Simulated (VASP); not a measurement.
# Sn3TeW (P6/mmm) in VASP: single point with r2SCAN

Aim: the single point of Sn3TeW with r2SCAN.

Everything below comes from runs of VASP 6.6.1. Logs are shortened: lines on timing, memory, paths and dates and some standing lists are left out, and cuts for length are marked.

**1. The cell of the first run**

Symmetry: P6/mmm, No. 191, hexagonal system. Conventional cell: a = 6.462 Å, b = 6.462 Å, c = 4.987 Å, α = 90.00°, β = 90.00°, γ = 120.00°. Sn (site symmetry mmm) has 4 Sn at 3.23 Å and 2 Te at 3.23 Å and 4 W at 4.08 Å within 4.3 Å. Within 3.3 Å of Te (site symmetry 6/mmm) lie 2 W at 2.49 Å and 6 Sn at 3.23 Å. Within 3.3 Å of W (site symmetry 6/mmm) lie 2 Te at 2.49 Å.

**2. Single point, r2SCAN**

File POSCAR:

```
Sn3TeW
1.0
    6.4619446225      0.0000000000      0.0000000000
   -3.2309723113      5.5962082009      0.0000000000
    0.0000000000      0.0000000000      4.9872265698
Sn Te W
3 1 1
Direct
    0.5000000000      0.0000000000      0.0000000000
    0.0000000000      0.5000000000      0.0000000000
    0.5000000000      0.5000000000      0.0000000000
    0.0000000000      0.0000000000      0.0000000000
    0.0000000000      0.0000000000      0.5000000000
```

File INCAR.step1:

```
SYSTEM = Sn3TeW
PREC = Accurate
ENCUT = 550
ISMEAR = 0
SIGMA = 0.1
LREAL = .False.
LASPH = .True.
NELM = 120
NBANDS = 39
GGA = PE
ALGO = Normal
EDIFF = 1E-5
LWAVE = .True.
LCHARG = .False.
GGA_COMPAT = .False.
```

File INCAR.step2:

```
SYSTEM = Sn3TeW
PREC = Accurate
ENCUT = 550
EDIFF = 1E-6
ISMEAR = 0
SIGMA = 0.1
LREAL = .False.
LASPH = .True.
NELM = 120
ALGO = Normal
ISIF = 2
LWAVE = .False.
LCHARG = .True.
METAGGA = R2SCAN
LMIXTAU = .True.
LELF = .True.
LVHAR = .True.
NBANDS = 39
ISTART = 1
GGA_COMPAT = .False.
```

File KPOINTS:

```
regular mesh
0
Gamma
  6 6 8
  0 0 0
```

Potentials or basis: VASP PAW PBE potentials, release 64 (Sn_d, Te, W_sv).

On the command line:

```
> cat potpaw_PBE.64/Sn_d/POTCAR potpaw_PBE.64/Te/POTCAR potpaw_PBE.64/W_sv/POTCAR > POTCAR
> cp INCAR.step1 INCAR
> mpirun -np 1 vasp_std > vasp.out
> cp INCAR.step2 INCAR
> mpirun -np 1 vasp_std > vasp.out
```

OUTCAR:

```text
SYSTEM = Sn3TeW
   PREC = Accurate
   ENCUT = 550
   EDIFF = 1E-6
   ISMEAR = 0
   LREAL = .False.
   LASPH = .True.
   NELM = 120
   ISIF = 2
   METAGGA = R2SCAN
   ISTART = 1

 ion  position               nearest neighbor table
   1  0.500  0.000  0.000-   2 3.23   2 3.23   3 3.23   3 3.23   4 3.23   4 3.23
   2  0.000  0.500  0.000-   1 3.23   1 3.23   4 3.23   4 3.23   3 3.23   3 3.23
   3  0.500  0.500  0.000-   4 3.23   4 3.23   1 3.23   1 3.23   2 3.23   2 3.23
   4  0.000  0.000  0.000-   5 2.49   5 2.49   3 3.23   3 3.23   2 3.23   2 3.23   1 3.23   1 3.23

   5  0.000  0.000  0.500-   4 2.49   4 2.49

  LATTYP: Found a hexagonal cell.
 ALAT       =     6.4619446225
 C/A-ratio  =     0.7717841704

  Lattice vectors:

 A1 = (   6.4619446225,   0.0000000000,   0.0000000000)
 A2 = (  -3.2309723113,   5.5962082009,   0.0000000000)
 A3 = (   0.0000000000,   0.0000000000,   4.9872265698)

Analysis of symmetry for initial positions (statically):
=====================================================================
 Subroutine PRICEL returns:
 Original cell was already a primitive cell.

 Routine SETGRP: Setting up the symmetry group for a
 hexagonal supercell.

 Subroutine GETGRP returns: Found 24 space group operations
 (whereof 24 operations were pure point group operations)
 out of a pool of 24 trial point group operations.

The static configuration has the point symmetry D_6h.

Analysis of symmetry for dynamics (positions and initial velocities):
=====================================================================
 Subroutine PRICEL returns:
 Original cell was already a primitive cell.

 Routine SETGRP: Setting up the symmetry group for a
 hexagonal supercell.

 Subroutine GETGRP returns: Found 24 space group operations
 (whereof 24 operations were pure point group operations)
 out of a pool of 24 trial point group operations.

The dynamic configuration has the point symmetry D_6h.

 Subroutine INISYM returns: Found 24 space group operations
 (whereof 24 operations are pure point group operations),
 and found     1 'primitive' translations

----------------------------------------------------------------------------------------

                                     Primitive cell

  volume of cell :     180.3500

  direct lattice vectors                    reciprocal lattice vectors
     6.461944622  0.000000000  0.000000000     0.154752177  0.089346211  0.000000000
    -3.230972311  5.596208201  0.000000000     0.000000000  0.178692422  0.000000000
     0.000000000  0.000000000  4.987226570     0.000000000  0.000000000  0.200512246

  length of vectors
     6.461944622  6.461944622  4.987226570     0.178692422  0.178692422  0.200512246

  position of ions in fractional coordinates (direct lattice)
     0.500000000  0.000000000  0.000000000
     0.000000000  0.500000000  0.000000000
     0.500000000  0.500000000  0.000000000
     0.000000000  0.000000000  0.000000000
     0.000000000  0.000000000  0.500000000

  ion indices of the primitive-cell ions
   primitive index   ion index
                 1           1
                 2           2
                 3           3
                 4           4
                 5           5

----------------------------------------------------------------------------------------

 KPOINTS: regular mesh

Automatic generation of k-mesh.
 Grid dimensions read from file:
 generate k-points for:    6    6    8

 Generating k-lattice:

  Cartesian coordinates                     Fractional coordinates (reciprocal lattice)
     0.025792030  0.014891035  0.000000000     0.166666667 -0.000000000  0.000000000
     0.000000000  0.029782070  0.000000000     0.000000000  0.166666667  0.000000000
     0.000000000  0.000000000  0.025064031     0.000000000  0.000000000  0.125000000

  Length of vectors
     0.029782070  0.029782070  0.025064031

  Shift w.r.t. Gamma in fractional coordinates (k-lattice)
     0.000000000  0.000000000  0.000000000

 Subroutine IBZKPT returns following result:
 ===========================================

 Found     35 irreducible k-points:

 Following reciprocal coordinates:
            Coordinates               Weight
  0.000000  0.000000  0.000000      1.000000
  0.166667  0.000000  0.000000      6.000000
  0.333333  0.000000  0.000000      6.000000
  0.500000 -0.000000  0.000000      3.000000
  0.166667  0.166667  0.000000      6.000000
  0.333333  0.166667  0.000000     12.000000
[... 16 lines left out ...]
  0.166667  0.000000  0.375000     12.000000
  0.333333  0.000000  0.375000     12.000000
 [... further k-points ...]
   k-points           NKPTS =     35   k-points in BZ     NKDIM =     35   number of bands    NBANDS=     39
   number of dos      NEDOS =    301   number of ions     NIONS =      5
   total plane-waves  NPLWV = 100000
   dimension x,y,z NGX =    50 NGY =   50 NGZ =   40
   dimension x,y,z NGXF=   100 NGYF=  100 NGZF=   80
   ions per type =               3   1   1
   NGX,Y,Z   is equivalent  to a cutoff of  12.86, 12.86, 13.33 a.u.
   NGXF,Y,Z  is equivalent  to a cutoff of  25.73, 25.73, 26.67 a.u.
 SYSTEM =  Sn3TeW
   PREC   = accura    normal or accurate (medium, high low for compatibility)
   ISTART =      1    job   : 0-new  1-cont  2-samecut
   ICHARG =      0    charge: 1-file 2-atom 10-const
   ISPIN  =      1    spin polarized calculation?
   LNONCOLLINEAR =      F non collinear calculations
   LSORBIT =      F    spin-orbit coupling
   LASPH  =      T    aspherical Exc in radial PAW
   ENCUT  =  550.0 eV  40.42 Ry    6.36 a.u.  12.36 12.36  9.54*2*pi/ulx,y,z
   NELM   =    120;   NELMIN=  2; NELMDL=  0     # of ELM steps
   EDIFF  = 0.1E-05   stopping-criterion for ELM
   LREAL  =      F    real-space projection
   EDIFFG = 0.1E-04   stopping-criterion for IOM
   NSW    =      0    number of steps for IOM
   IBRION =     -1    ionic relax: 0-MD 1-quasi-New 2-CG
   NFREE  =      0    steps in history (QN), initial steepest desc. (CG)
   ISIF   =      2    stress and relaxation
   ISYM   =      2    0-nonsym 1-usesym 2-fastsym
   POTIM  = 0.5000    time-step for ionic-motion
   TEBEG  =    0.0;   TEEND  =   0.0 temperature during run
   PSTRESS=    0.0 pullay stress
   NELECT =      62.0000    total number of electrons
   NUPDOWN=      -1.0000    fix difference up-down
   EMIN   =  10.00;   EMAX   =-10.00  energy-range for DOS
   EFERMI =   0.00;   METHOD = LEGACY
   ISMEAR =     0;   SIGMA  =   0.10  broadening in eV -4-tet -1-fermi 0-gaus
   EFERMI_NEDOS =   21; number of points for ismear=-14 and -15
   IALGO  =     38    algorithm
   IMIX   =      4    mixing-type and parameters
     AMIX     =   0.40;   BMIX     =  1.00
     AMIX_MAG =   1.60;   BMIX_MAG =  1.00
  volume/ion in A,a.u.               =      36.07       243.41
  Fermi-wavevector in a.u.,A,eV,Ry     =   1.146833  2.167199 17.894720  1.315225
  Thomas-Fermi vector in A             =   2.283515
   LORBIT       =      0    0 simple, 1 ext, 2 COOP (PROOUT), +10 PAW based schemes
   METAGGA = R2SCAN    functional components
   LHFCALC =     F    Hartree Fock is set to
   AEXX    =    0.0000 exact exchange contribution
   IVDW    =     0    specifies the selected vdW correction
   LEPSILON=     F    determine dielectric tensor
   LRPA    =     F    only Hartree local field effects (RPA)
 non-spin polarized calculation
 Gauss-broadening in eV      SIGMA  =   0.10
  energy-cutoff  :      550.00
  volume of cell :      180.35
 maximum number of plane-waves:      5347
 NGX is ok and might be reduce to    50

 number of electron      62.0000014 magnetization

 Free energy of the ion-electron system (eV)
  ---------------------------------------------------
  ext. energy  EPLUGINS =         0.00000000
  ---------------------------------------------------
  free energy    TOTEN  =      -142.98898274 eV

  energy without entropy =     -142.95495107  energy(sigma->0) =     -142.97196691

 E-fermi :   4.5642     XC(G=0):  -9.4627

 val. band max:        4.5499325672   @ k =   0.3333   0.1667   0.5000
 cond. band min:       4.5946295518   @ k =   0.5000  -0.0000   0.2500
 fundamental gap:      0.0446969845
 Fermi energy:         4.5641928592

 k-point     1 :       0.0000    0.0000    0.0000
  band No.  band energies     occupation
      1     -71.4056      2.00000
      2     -35.0909      2.00000
      3     -34.9758      2.00000
      4     -34.9758      2.00000
      5     -17.7942      2.00000
      6     -17.7906      2.00000
[... 31 lines left out ...]
     38       7.3793      0.00000
     39       9.2283      0.00000

 k-point     2 :       0.1667    0.0000    0.0000
  band No.  band energies     occupation
      1     -71.4056      2.00000
      2     -35.0909      2.00000
      3     -34.9758      2.00000
      4     -34.9758      2.00000
      5     -17.7892      2.00000
      6     -17.7805      2.00000
[... 31 lines left out ...]
     38       7.1195      0.00000
     39       8.6706      0.00000

 k-point     3 :       0.3333    0.0000    0.0000
  band No.  band energies     occupation
      1     -71.4055      2.00000
      2     -35.0909      2.00000
      3     -34.9758      2.00000
      4     -34.9758      2.00000
      5     -17.7851      2.00000
      6     -17.7510      2.00000
[... 31 lines left out ...]
     38       7.1614      0.00000
     39       8.0984      0.00000

 k-point     4 :       0.5000   -0.0000    0.0000
  band No.  band energies     occupation
      1     -71.4056      2.00000
      2     -35.0909      2.00000
      3     -34.9758      2.00000
      4     -34.9758      2.00000
      5     -17.7833      2.00000
      6     -17.7330      2.00000
[... 31 lines left out ...]
     38       7.2432      0.00000
     39       7.3908      0.00000
[... 754 lines left out ...]
     38       8.2081      0.00000
     39       8.2081      0.00000

 k-point    23 :       0.1667    0.0000    0.3750
  band No.  band energies     occupation
      1     -71.4061      2.00000
      2     -35.0810      2.00000
      3     -34.9750      2.00000
      4     -34.9750      2.00000
      5     -17.7889      2.00000
      6     -17.7802      2.00000
[... 31 lines left out ...]
     38       8.1434      0.00000
     39       8.3410      0.00000

 k-point    24 :       0.3333    0.0000    0.3750
  band No.  band energies     occupation
      1     -71.4061      2.00000
      2     -35.0810      2.00000
      3     -34.9750      2.00000
      4     -34.9750      2.00000
      5     -17.7849      2.00000
      6     -17.7508      2.00000
[... 31 lines left out ...]
     38       8.8097      0.00000
     39       8.8250      0.00000

 [... further k-points ...]

------------------------ aborting loop because EDIFF is reached ----------------------------------------

  FORCE on cell =-STRESS in cart. coord.  units (eV):
  Direction    XX          YY          ZZ          XY          YZ          ZX
  --------------------------------------------------------------------------------------
  -------------------------------------------------------------------------------------
  Total       -0.9811070     -0.9811070     -2.0250449      0.0000000     -0.0000000     -0.0000000
  in kB       -8.7158703     -8.7158703    -17.9899120      0.0000000     -0.0000000     -0.0000000
  external PRESSURE =     -11.8072175 kB  Pullay stress =       0.0000000 kB

 VOLUME and BASIS-vectors are now :
 -----------------------------------------------------------------------------
  energy-cutoff  :      550.00
  volume of cell :      180.35
      direct lattice vectors                 reciprocal lattice vectors
     6.461944622  0.000000000  0.000000000     0.154752177  0.089346211  0.000000000
    -3.230972311  5.596208201  0.000000000     0.000000000  0.178692422  0.000000000
     0.000000000  0.000000000  4.987226570     0.000000000  0.000000000  0.200512246

 POSITION                                       TOTAL-FORCE (eV/Angst)
 -----------------------------------------------------------------------------------
      3.23097      0.00000      0.00000         0.000000      0.000000      0.000000
     -1.61549      2.79810      0.00000         0.000000      0.000000      0.000000
      1.61549      2.79810      0.00000        -0.000000      0.000000      0.000000
      0.00000      0.00000      0.00000         0.000000      0.000000      0.000000
      0.00000      0.00000      2.49361         0.000000      0.000000      0.000000
 -----------------------------------------------------------------------------------
    total drift:                               -0.000000      0.000000     -0.000000

  FREE ENERGIE OF THE ION-ELECTRON SYSTEM (eV)
  ---------------------------------------------------
  free  energy   TOTEN  =      -142.9889827422 eV

  energy  without entropy=     -142.9549510721  energy(sigma->0) =     -142.97196691
```

It took 20 min on 1 thread of Oxide Virtual Turin-like, shared host; peak memory 0.48 GiB.

What came out:

* Free energy: -142.9890 eV
* Pressure: -1.2 GPa
* Band gap on the k mesh: zero (bands 31 and 32 overlap by 0.62 eV)

Stress tensor (GPa, compression positive):
```
-0.87  0.00  0.00
 0.00 -0.87  0.00
 0.00  0.00 -1.80
```

Caveat: the PAW data sets were made with another functional, which shifts forces and pressure a little; spin-orbit coupling is left out, which moves the levels of the heavy elements.

The gap in the log of VASP goes by the Fermi energy; the results here count the filled bands.